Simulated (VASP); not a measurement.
Here is a VASP 6.6.1 calculation.

INCAR

```
ALGO     = Normal         # electronic algorithm
EDIFF    = 1E-7           # SCF threshold, eV
EDIFFG   = -0.001         # ionic threshold
ENCUT    = 600            # plane-wave cutoff, eV
GGA      = CA             # functional
IBRION   = 2              # ionic algorithm
ISIF     = 3              # what is computed and relaxed
ISMEAR   = -1             # smearing method
LASPH    = T              # aspherical terms in the spheres
LCHARG   = F              # write CHGCAR
LREAL    = F              # projectors in reciprocal space
LWAVE    = F              # write WAVECAR
NELM     = 60             # most SCF steps
NSW      = 80             # ionic steps
PREC     = Accurate       # precision mode
PSTRESS  = 350.0        
SIGMA    = 0.15           # smearing width, eV
```

Contents of KPOINTS:

```
k-points
0
Gamma
  18 18 18
```

The input POSCAR:

```
C
1.0
    1.2077367924      0.6972871622      5.6678590178
   -1.2077367924      0.6972871622      5.6678590178
    0.0000000000     -1.3945743243      5.6678590178
C
4
Direct
    0.0806830354      0.0806830354      0.0806830354
    0.9193169646      0.9193169646      0.9193169646
    0.2524144983      0.2524144983      0.2524144983
    0.7475855017      0.7475855017      0.7475855017
```

Potentials or basis: VASP PAW LDA potentials, release 64 (C).

Launch:

```console
$ cat potpaw_LDA.64/C/POTCAR > POTCAR
$ mpirun -np 1 vasp_std > vasp.out
```

Problem. What does it give for the space group after relaxing (to 0.1 Å)?

Solution. R-3m (No. 166).

Problem. What does it give for the relaxed cell?

Solution. a = 5.458 Å, b = 5.458 Å, c = 5.458 Å, α = 25.35°, β = 25.35°, γ = 25.35°.

Problem. What does it give for the relaxed volume?

Solution. 6.56 Å³/atom.

Problem. What does it give for the band gap on the k mesh?

Solution. Zero (bands 8 and 9 overlap by 0.50 eV).

Step by step:
| step | energy change (eV) | largest force (eV/Å) | pressure (GPa) | volume (Å³) |
| --- | --- | --- | --- | --- |
| 1 | 0.0000 | 0.0007 | 18.39 | 28.64 |
| 2 | 0.7684 | 0.0305 | 69.56 | 25.67 |
| 3 | 0.1839 | 0.0100 | 35.02 | 27.52 |
| 4 | 0.3016 | 0.0392 | 34.87 | 26.66 |
| 5 | 0.3762 | 0.0578 | 35.07 | 26.27 |
| 6 | 0.3860 | 0.0602 | 35.11 | 26.23 |
| 7 | 0.3825 | 0.0293 | 34.77 | 26.24 |
| 8 | 0.3836 | 0.0084 | 34.88 | 26.24 |
| 9 | 0.3871 | 0.0102 | 35.29 | 26.22 |
| 10 | 0.3851 | 0.0093 | 35.06 | 26.23 |
| 11 | 0.3847 | 0.0051 | 35.03 | 26.23 |
| 12 | 0.3843 | 0.0002 | 35.00 | 26.24 |

Caveat: the cell is relaxed towards a set pressure, so the run minimises the enthalpy, not the energy. LDA usually gives volumes a few per cent too small.

Time and hardware: the LDA cell relaxation behind this (4 atoms in its input) needed 39 min (wall time) on one MPI rank of Intel Xeon 6975P-C (Granite Rapids). The host was shared, so the time is rough.
